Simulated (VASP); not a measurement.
A run of VASP 6.6.1:

INCAR

```
ALGO     = Normal         # electronic algorithm
EDIFF    = 1E-6           # SCF threshold, eV
ENCUT    = 520            # plane-wave cutoff, eV
GGA      = PE             # functional
ISIF     = 2              # what is computed and relaxed
ISMEAR   = 0              # smearing method
LASPH    = True           # aspherical terms in the spheres
LCHARG   = False          # write CHGCAR
LREAL    = False          # projectors in reciprocal space
LWAVE    = False          # write WAVECAR
NBANDS   = 43             # bands
NELM     = 80             # most SCF steps
PREC     = Accurate       # precision mode
SIGMA    = 0.1            # smearing width, eV
```

Contents of KPOINTS:

```
k-points
0
Gamma
  6 6 8
```

The input POSCAR:

```
Be3Se4
1.0
    9.7333187333      0.0000000000      0.0000000000
   -4.8666593666      8.4293012861      0.0000000000
    0.0000000000      0.0000000000      3.6305404963
Be Se
6 8
Direct
    0.4024502268      0.1800102470      0.7500000000
    0.7775600202      0.5975497732      0.7500000000
    0.8199897530      0.2224399798      0.7500000000
    0.2224399798      0.4024502268      0.2500000000
    0.1800102470      0.7775600202      0.2500000000
    0.5975497732      0.8199897530      0.2500000000
    0.6666666667      0.3333333333      0.7500000000
    0.3077097694      0.3447955262      0.7500000000
    0.6552044738      0.9629142433      0.7500000000
    0.0370857567      0.6922902306      0.7500000000
    0.3333333333      0.6666666667      0.2500000000
    0.9629142433      0.3077097694      0.2500000000
    0.3447955262      0.0370857567      0.2500000000
    0.6922902306      0.6552044738      0.2500000000
```

Potentials or basis: VASP PAW PBE potentials, release 64 (Be, Se).

The run is started by

```sh
$ cat potpaw_PBE.64/Be/POTCAR potpaw_PBE.64/Se/POTCAR > POTCAR
$ mpirun -np 1 vasp_std > vasp.out
```

Hardware: 1 thread of Intel(R) Xeon(R) 6975P-C (Granite Rapids), on a shared host.

Q: How long does it take, and how much memory?

A: Wall time 5.1 min on 1 thread of Intel(R) Xeon(R) 6975P-C (Granite Rapids), with other jobs on the host, peak memory 0.6 GiB. Counts: scf iterations 15, k points 40.
